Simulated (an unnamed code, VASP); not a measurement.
One calculation of Ti3Sn, two programs

Contents of INCAR:

```
PREC = Accurate ; ENCUT = 520
EDIFF = 1E-6 ; ISMEAR = -1
SIGMA = 0.05 ; LREAL = False
LASPH = True ; NELM = 60
ALGO = Normal ; ISIF = 2
LWAVE = False ; LCHARG = False
GGA = CA ; NBANDS = 33
```

The input KPOINTS:

```
regular mesh
0
Gamma
  4 4 4
```

POSCAR

```
Ti3Sn
1.0
    4.1569290000      0.0000000000      0.0000000000
    0.0000000000      4.1569290000      0.0000000000
    0.0000000000      0.0000000000      4.1569290000
Ti Sn
3 1
Direct
    0.4946950120      0.5063341372      0.0093519552
    0.4934529571     -0.0215083895      0.5148478496
    0.0089995796      0.4994214611      0.5160098817
   -0.0057977855      0.0049662056      0.0165755372
```

Input for the unnamed code:

```yaml
crystal:
  lattice:
    - [4.156929, 0.0, 0.0]
    - [0.0, 4.156929, 0.0]
    - [0.0, 0.0, 4.156929]
  atoms:
    - { symbol: Ti, position: [0.4946950120414294, 0.5063341372415888, 0.00935195521370291] }
    - { symbol: Ti, position: [0.4934529571422733, -0.0215083894685242, 0.5148478496481269] }
    - { symbol: Ti, position: [0.00899957956811931, 0.49942146105101176, 0.5160098817468023] }
    - { symbol: Sn, position: [-0.005797785458484141, 0.004966205615450547, 0.01657553718294484] }
kpoints:
  mp_grid:
    grid: [4, 4, 4]
hamiltonian:
  xc: lda
scf:
  mixing:
    algorithm: broyden
    preconditioner: kerker_dos
  occupations:
    method: fermi_dirac
    width: 0.05
output:
  forces: true
```

Alike in both runs: task single point; functional LDA; k mesh 4 × 4 × 4; occupations fermi-dirac, width 0.05 eV; no spin polarisation.

|  | VASP | unnamed code |
| --- | --- | --- |
| version | VASP 6.6.1 | unnamed code |
| potentials or method | VASP PAW LDA potentials, release 64 (Ti_sv, Sn_d) | plane waves, PAW |
| plane-wave cutoff (eV) | 520 | 420 |
| valence electrons in the cell | 50 | 50 |

|  | VASP | unnamed code | unnamed code less VASP |
| --- | --- | --- | --- |
| rms of the force components (eV/Å) | 0.171 | 0.171 | -0.0003 |

LDA's correlation is that of Perdew and Zunger in VASP and of Perdew and Wang (1992) in the unnamed code. Atom by atom the forces differ by 0.000 eV/Å (rms over components).

The k mesh is coarse, so the values compare programs but aren't converged.
